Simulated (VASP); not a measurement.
# Be64HC32 (a cell with a defect) in VASP: settings compared, part 2 of 2

VASP 6.6.1.

### 3 Single point, PBEsol

Input file INCAR:

```
SYSTEM = Be64HC32
PREC = Accurate
ENCUT = 520
EDIFF = 1E-7
ISMEAR = -1
SIGMA = 0.05
LREAL = Auto
LASPH = .True.
NELM = 100
ALGO = Normal
ISIF = 2
LWAVE = .False.
LCHARG = .False.
GGA = PS
NBANDS = 182
NELECT = 256.0
LUSENCCL = .False.
```

Input file KPOINTS:

```
Automatic mesh
0
Gamma
  2 2 2
  0.5 0.5 0.5
```

Input file POSCAR:

```
Be64HC32
1.0
    8.6212760000      0.0000000000      0.0000000000
    0.0000000000      8.6212760000      0.0000000000
    0.0000000000      0.0000000000      8.6212760000
Be C H
64 32 1
Direct
    0.3715680000      0.1303320000      0.1124000000
    0.3807930000      0.1269290000      0.6331160000
    0.3803040000      0.6278890000      0.1235260000
    0.3524550000      0.6280870000      0.6428430000
    0.8688720000      0.1304550000      0.1228630000
    0.8808930000      0.1218730000      0.6208100000
    0.8726990000      0.6175650000      0.1278770000
    0.8798960000      0.6277010000      0.6250850000
    0.1172300000      0.3927230000      0.1169700000
    0.1187340000      0.3771820000      0.6317670000
    0.1250170000      0.8690800000      0.1150810000
    0.1291010000      0.8728470000      0.6212340000
    0.6272220000      0.3748560000      0.1143750000
    0.6115180000      0.3689820000      0.6175840000
    0.6245530000      0.8856460000      0.1263920000
    0.6190650000      0.8673390000      0.6280890000
    0.1196280000      0.1111290000      0.3771420000
    0.1256420000      0.1362420000      0.8817420000
    0.1269700000      0.6202470000      0.3793500000
    0.1118030000      0.6314760000      0.8610960000
    0.6072010000      0.1323940000      0.3766550000
    0.6326580000      0.1199830000      0.8670350000
    0.6192650000      0.6330110000      0.3762780000
    0.6183650000      0.6267770000      0.8756370000
    0.1265750000      0.1256930000      0.1346880000
    0.1344660000      0.1269390000      0.6212930000
    0.1281830000      0.6306010000      0.1311010000
    0.1372580000      0.6153320000      0.6246030000
    0.6201580000      0.1351600000      0.1211760000
    0.6224140000      0.1316310000      0.6402730000
    0.6240270000      0.6261430000      0.1196390000
    0.6195660000      0.6243150000      0.6241480000
    0.3638210000      0.3636080000      0.3677410000
    0.3821360000      0.3843580000      0.8750340000
    0.3692750000      0.8765000000      0.3674780000
    0.3917960000      0.8819370000      0.8777000000
    0.8610460000      0.3559720000      0.3800410000
    0.8908890000      0.3712370000      0.8647690000
    0.8778080000      0.8793830000      0.3766440000
    0.8714970000      0.8869900000      0.8737770000
    0.3790090000      0.3879530000      0.1256570000
    0.3789230000      0.3775040000      0.6219670000
    0.3766920000      0.8696280000      0.1261620000
    0.3626930000      0.8678310000      0.6192740000
    0.8776360000      0.3827580000      0.1338450000
    0.8811600000      0.3782670000      0.6095650000
    0.8587740000      0.8831620000      0.1150850000
    0.8718980000      0.8809300000      0.6315950000
    0.3720140000      0.1236670000      0.3667750000
    0.3826990000      0.1325110000      0.8683800000
    0.3758110000      0.6302580000      0.3653660000
    0.3613980000      0.6173350000      0.8743150000
    0.8794750000      0.1140770000      0.3871020000
    0.8774220000      0.1261010000      0.8738950000
    0.8642510000      0.6156750000      0.3848100000
    0.8631230000      0.6294820000      0.8648300000
    0.1218320000      0.3697880000      0.3890130000
    0.1285750000      0.3819930000      0.8893670000
    0.1127890000      0.8600240000      0.3845310000
    0.1316870000      0.8736230000      0.8833840000
    0.6196740000      0.3692420000      0.3655240000
    0.6036900000      0.3825740000      0.8836300000
    0.6250010000      0.8782140000      0.3779020000
    0.6096730000      0.8750820000      0.8774290000
    0.0072380000      0.9977790000      0.0029810000
    0.0061320000      0.0040900000      0.5024950000
    0.0019400000      0.5055660000      0.0154670000
    0.0127420000      0.4909410000      0.4956630000
    0.5121710000      0.0117700000      0.0021350000
    0.5045230000      0.9976440000      0.5013970000
    0.4935590000      0.4975490000      0.0010720000
    0.5047940000      0.4862470000      0.4843120000
    0.2455760000      0.2629470000      0.9999890000
    0.2456440000      0.2358090000      0.5014210000
    0.2494770000      0.7518930000      0.9986520000
    0.2585580000      0.7528730000      0.4919610000
    0.7537440000      0.2504310000      0.9964810000
    0.7537360000      0.2655850000      0.5073550000
    0.7501080000      0.7554020000      0.9981530000
    0.7481580000      0.7487130000      0.4911660000
    0.2482010000      0.0023570000      0.2514760000
    0.2443380000      0.9864520000      0.7464630000
    0.2424650000      0.4886950000      0.2573120000
    0.2536570000      0.4905290000      0.7593030000
    0.7498730000      0.0077960000      0.2596970000
    0.7518330000      0.0054750000      0.7513260000
    0.7459630000      0.5143530000      0.2416810000
    0.7427000000      0.4993000000      0.7481140000
    0.0018260000      0.2654780000      0.2520260000
    0.9965180000      0.2500070000      0.7348110000
    0.0036010000      0.7445440000      0.2377420000
    0.9887670000      0.7678730000      0.7504810000
    0.5082640000      0.2449610000      0.2507200000
    0.4944690000      0.2573070000      0.7556230000
    0.4932280000      0.7609670000      0.2434840000
    0.5067640000      0.7547450000      0.7610210000
    0.4431720000      0.5602430000      0.5426720000
```

Potentials or basis: VASP PAW PBE potentials, release 64 (Be, C, H).

Run with:

```bash
> cat potpaw_PBE.64/Be/POTCAR potpaw_PBE.64/C/POTCAR potpaw_PBE.64/H/POTCAR > POTCAR
> mpirun -np 1 vasp_std > vasp.out
```

OUTCAR:

```text
SYSTEM = Be64HC32
   PREC = Accurate
   ENCUT = 520
   EDIFF = 1E-7
   ISMEAR = -1
   LREAL = Auto
   LASPH = .True.
   NELM = 100
   ISIF = 2
   GGA = PS
   NELECT = 256.0

 ion  position               nearest neighbor table
   1  0.372  0.130  0.112-  69 1.85  73 1.85  81 1.95  93 1.95  50 2.11  25 2.12  29 2.14  49 2.19
                            41 2.22  43 2.25
   2  0.381  0.127  0.633-  94 1.83  74 1.88  70 1.92  82 1.95  50 2.03  30 2.08  26 2.13  42 2.16
                            44 2.24  49 2.30
   3  0.380  0.628  0.124-  71 1.82  95 1.83  75 1.89  83 2.05  41 2.07  43 2.08  51 2.09  31 2.10
                            52 2.16  27 2.17
   4  0.352  0.628  0.643-  97 1.30  84 1.77  28 1.87  76 1.87  52 2.00  96 2.00  44 2.08  42 2.18
[... 1055 lines left out ...]
  external PRESSURE =      39.3014065 kB  Pullay stress =       0.0000000 kB

 VOLUME and BASIS-vectors are now :
 -----------------------------------------------------------------------------
  energy-cutoff  :      520.00
  volume of cell :      640.79
      direct lattice vectors                 reciprocal lattice vectors
     8.621276000  0.000000000  0.000000000     0.115992111  0.000000000  0.000000000
     0.000000000  8.621276000  0.000000000     0.000000000  0.115992111  0.000000000
     0.000000000  0.000000000  8.621276000     0.000000000  0.000000000  0.115992111

 POSITION                                       TOTAL-FORCE (eV/Angst)
 -----------------------------------------------------------------------------------
      3.20339      1.12363      0.96903        -0.017304     -0.100242      0.915911
      3.28292      1.09429      5.45827        -0.965353     -0.866973     -1.310408
      3.27871      5.41320      1.06495        -0.900703      0.071723     -0.237648
      3.03861      5.41491      5.54213         0.037960      2.490061      1.663199
      7.49079      1.12469      1.05924         0.791833      0.045433      0.946037
      7.59442      1.05070      5.35217        -0.645441      0.725195      0.855672
[... 89 lines left out ...]
      4.36895      6.50686      6.56097        -2.398302     -2.011405     -2.383687
      3.82071      4.83001      4.67853        -2.256478      3.306107      1.496981
 -----------------------------------------------------------------------------------
    total drift:                               -0.000905      0.005575     -0.017471

  FREE ENERGIE OF THE ION-ELECTRON SYSTEM (eV)
  ---------------------------------------------------
  free  energy   TOTEN  =      -587.7133338271 eV

  energy  without entropy=     -587.7133337969  energy(sigma->0) =     -587.71333381
```

OSZICAR:

```text
N       E                     dE             d eps       ncg     rms          rms(c)
DAV:   1     0.676816824927E+03    0.67682E+03   -0.11620E+05  1456   0.129E+03
DAV:   2    -0.530121731866E+03   -0.12069E+04   -0.11327E+04  1842   0.263E+02
DAV:   3    -0.621320915455E+03   -0.91199E+02   -0.89997E+02  1856   0.664E+01
DAV:   4    -0.624511306648E+03   -0.31904E+01   -0.31787E+01  1856   0.144E+01
DAV:   5    -0.624592855585E+03   -0.81549E-01   -0.81453E-01  1856   0.203E+00    0.309E+01
DAV:   6    -0.589806973448E+03    0.34786E+02   -0.10095E+02  1728   0.165E+01    0.124E+01
DAV:   7    -0.588189773277E+03    0.16172E+01   -0.10557E+01  1880   0.618E+00    0.765E+00
DAV:   8    -0.587754318763E+03    0.43545E+00   -0.12127E+00  1984   0.282E+00    0.121E+00
DAV:   9    -0.587715560739E+03    0.38758E-01   -0.21305E-01  1768   0.985E-01    0.656E-01
DAV:  10    -0.587713215151E+03    0.23456E-02   -0.65420E-02  1824   0.527E-01    0.264E-01
DAV:  11    -0.587713370989E+03   -0.15584E-03   -0.59939E-03  1744   0.195E-01    0.167E-01
DAV:  12    -0.587713396420E+03   -0.25431E-04   -0.12144E-03  1816   0.718E-02    0.586E-02
DAV:  13    -0.587713330062E+03    0.66358E-04   -0.48103E-04  1768   0.441E-02    0.144E-02
DAV:  14    -0.587713332364E+03   -0.23023E-05   -0.47581E-05  1904   0.167E-02    0.107E-02
DAV:  15    -0.587713333290E+03   -0.92616E-06   -0.54013E-06  1760   0.501E-03    0.535E-03
DAV:  16    -0.587713333402E+03   -0.11194E-06   -0.12143E-06  1856   0.256E-03    0.237E-03
DAV:  17    -0.587713333887E+03   -0.48429E-06   -0.42124E-07  1512   0.144E-03    0.545E-04
DAV:  18    -0.587713333827E+03    0.59433E-07   -0.48939E-08   992   0.495E-04
   1 F= -.58771333E+03 E0= -.58771333E+03  d E =-.301232E-07
```

It took 3.3 min on 1 × NVIDIA H100 80GB with 1 thread of Intel Xeon Platinum 8481C at 2.70GHz (Sapphire Rapids), shared host; peak memory 1.6 GiB.

Results:

* Free energy: -587.7133 eV
* Largest force: 4.274 eV/Å

Forces on the atoms (eV/Å):
```
Be  -0.017 -0.100  0.916
Be  -0.965 -0.867 -1.310
Be  -0.901  0.072 -0.238
Be   0.038  2.490  1.663
Be   0.792  0.045  0.946
Be  -0.645  0.725  0.856
Be   0.461  1.964 -0.372
Be  -0.487  0.000 -0.027
Be   1.296 -2.065  2.509
Be   0.722 -1.145 -0.192
Be  -0.442  0.723  1.551
Be  -1.119  0.431  0.966
Be   0.505  0.213  1.101
Be   2.487  0.468  1.242
Be   0.127 -0.369  0.269
Be   0.605  1.153 -0.573
Be   0.861  1.329 -0.587
Be  -0.124 -1.057 -0.692
Be  -0.522 -0.435 -1.043
Be   0.011  0.182  1.977
Be   2.317 -1.480  0.533
Be   0.099  1.130  1.670
Be   1.031 -0.332 -1.568
Be   0.777  0.027  0.085
Be  -0.708  0.489 -0.391
Be  -0.807 -0.674  1.099
Be  -0.011 -0.513 -0.493
Be  -2.407  0.565 -0.887
Be   1.212 -0.585  0.338
Be   0.922 -0.768 -1.887
Be   0.253  0.774  0.295
Be   1.966  0.082  0.837
Be   0.068  0.005  0.073
Be  -1.683 -1.526  0.516
Be   0.425  0.793  0.333
Be  -2.801 -0.117 -0.164
Be   1.842  1.702 -1.945
Be  -2.075  0.563  0.661
Be  -0.602 -0.928 -0.916
Be   0.145 -0.689  0.590
Be  -1.219 -1.343  0.470
Be  -1.661 -1.884  0.165
Be  -0.940  1.397 -0.523
Be   1.743  1.659  0.601
Be  -0.357 -0.669 -0.703
Be  -0.773  0.113  1.875
Be   1.854 -0.500  1.208
Be  -0.140 -0.117 -0.835
Be  -0.361 -0.577  0.716
Be  -1.141 -0.424  0.893
Be  -0.965 -0.437 -0.879
Be   0.892  1.587  1.538
Be  -1.089  1.295 -1.662
Be   0.219  0.342 -0.087
Be   1.090  0.302 -1.461
Be   0.148  0.198  1.177
Be   0.238 -0.780 -1.780
Be  -0.185 -0.141 -0.966
Be   0.584  0.887 -1.855
Be  -0.565  0.908 -1.191
Be   1.316  0.509 -0.595
Be   3.421 -1.062 -1.515
Be   0.186  0.598 -0.276
Be   3.174  0.361  0.578
C   -1.214  1.303 -0.474
C   -1.075 -1.797 -0.057
C   -0.612  0.298 -4.006
C   -1.751  2.557  1.987
C   -2.133 -0.993 -1.067
C   -0.885  0.508  0.630
C    0.569  1.482  0.220
C    2.041 -2.412 -1.710
C    1.184 -1.360  0.062
C    1.936  2.224 -0.246
C    1.066 -0.920 -0.214
C   -1.068 -2.238  1.695
C   -0.476  0.646 -0.014
C   -2.198 -2.821 -0.525
C   -1.202 -0.296 -0.181
C   -0.183 -0.082  1.729
C    0.265 -0.576 -0.710
C    1.796  1.971  0.844
C    2.038  2.015 -0.583
C   -0.775  2.134 -2.443
C   -0.056 -0.650 -1.004
C   -0.554 -0.397 -0.754
C   -1.035 -2.331  1.606
C    0.249  0.636 -0.114
C   -0.802 -2.366  0.241
C    0.988  0.066  2.148
C   -0.716  1.105  2.738
C    1.748 -2.998 -0.434
C   -2.219  1.641 -0.872
C    0.608 -0.324 -1.230
C    1.006 -1.818  0.991
C   -2.398 -2.011 -2.384
H   -2.256  3.306  1.497
```

Caveat: the cell carries a net charge on a neutralising background, which shifts energy and pressure; the cell is charged against a uniform background, so pressure and absolute levels hang on convention; the PAW data sets were made with another functional, which shifts forces and pressure a little.
